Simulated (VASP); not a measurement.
Here is a VASP 6.6.1 calculation.

Contents of INCAR:

```
PREC = Accurate
ENCUT = 500
EDIFF = 1E-6
ISMEAR = -5
SIGMA = 0.1
LREAL = False
LASPH = True
NELM = 200
ALGO = Normal
ISIF = 2
LWAVE = False
LCHARG = False
ISPIN = 2
MAGMOM = 0 0
LORBIT = 11
GGA = PS
NBANDS = 17
GGA_COMPAT = False
```

The input KPOINTS:

```
Automatic mesh
0
Gamma
  10 10 10
```

POSCAR

```
Te
1.0
    0.0000000000      2.6635059614      2.6635059614
    2.6635059614      0.0000000000      2.6635059614
    2.6635059614      2.6635059614      0.0000000000
Te
2
Direct
   -0.1250000000     -0.1250000000     -0.1250000000
    0.1250000000      0.1250000000      0.1250000000
```

Potentials or basis: VASP PAW PBE potentials, release 64 (Te).

Run with:

```console
$ cat potpaw_PBE.64/Te/POTCAR > POTCAR
$ mpirun -np 1 vasp_std > vasp.out
```

**Question.** Estimate the net moment.

**Answer.** 0.00 μB per cell.

**Question.** What does it give for the pressure?

**Answer.** 157.9 GPa.

**Question.** Predict the band gap on the k mesh.

**Answer.** Zero (filled and empty bands overlap).

Caveat: the cell stands under pressure; the PAW data sets were made with another functional, which shifts forces and pressure a little; spin-orbit coupling is left out, which moves the levels of the heavy elements; tetrahedron occupations give inexact forces and stress in metals.

Cost: the PBEsol single point behind this (2 atoms in its input) took 36 s of wall time on one MPI rank of Intel Xeon (Emerald Rapids). The host was shared with other jobs.
